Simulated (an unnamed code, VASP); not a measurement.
## Ru in VASP and in the unnamed code

File INCAR:

```
PREC = Accurate ; ENCUT = 520
EDIFF = 1E-7 ; ISMEAR = 0
SIGMA = 0.15 ; LREAL = False
LASPH = True ; NELM = 60
ALGO = Fast ; ISIF = 2
LWAVE = False ; LCHARG = False
GGA = PE ; NBANDS = 21
```

File KPOINTS:

```
regular mesh
0
Gamma
  18 18 10
```

Contents of POSCAR:

```
Ru
1.0
    2.9102000000      0.0000000000      0.0000000000
   -1.4551000000      2.5203071301      0.0000000000
    0.0000000000      0.0000000000      3.9529000000
Ru
2
Direct
    0.3333333333      0.6666666667      0.2500000000
    0.6666666667      0.3333333333      0.7500000000
```

Input for the unnamed code:

```yaml
crystal:
  lattice:
    - [2.9102, 0.0, 0.0]
    - [-1.4551, 2.5203071301, 0.0]
    - [0.0, 0.0, 3.9529]
  atoms:
    - { symbol: Ru, position: [0.3333333333, 0.6666666667, 0.25] }
    - { symbol: Ru, position: [0.6666666667, 0.3333333333, 0.75] }
basis:
  ecutwfc: 420
kpoints:
  mp_grid: { grid: [18, 18, 10] }
hamiltonian:
  xc: pbe
  pseudopotentials: { kind: paw, paw: { folder: soft_1 } }
scf:
  occupations: { method: gaussian, width: 0.15 }
output:
  forces: true
  stress: true
  eigenvalues: true
```

Alike in both runs: task single point; functional PBE; k mesh 18 × 18 × 10; occupations gaussian, width 0.15 eV; no spin polarisation.

```csv
,VASP,unnamed code
version,VASP 6.6.1,unnamed code
potentials or method,"VASP PAW PBE potentials, release 64 (Ru_pv)","scalar-relativistic, plane waves, PAW"
plane-wave cutoff (eV),520,420
valence electrons in the cell,28,32
```

|  | VASP | unnamed code | unnamed code less VASP |
| --- | --- | --- | --- |
| gap on the k mesh at the Fermi level (eV) | none | none | - |
| pressure (GPa) | -6.1 | -6.1 | +0.08 |
| traceless stress, the component that is largest in VASP (GPa) | 29.24 | 29.27 | +0.027 |

A gap of «none» marks a metal or a gap that the smearing closes. VASP's potentials hold 28 valence electrons a cell and the unnamed code's 32, so a difference there can come from the potentials and not from the codes.

Time and hardware:

- unnamed code: 10 s of wall time on 1 thread of an Arm Neoverse N1, started by `dft run input.yaml --threads 1 --pin off --max-ram 2048MiB --backend cpu --events-out ev --progress --plain --runs-dir out`.

Each time is that of a single run on a shared host, so it is rough. A time includes anything else that the run computed. The unnamed code was a development build.
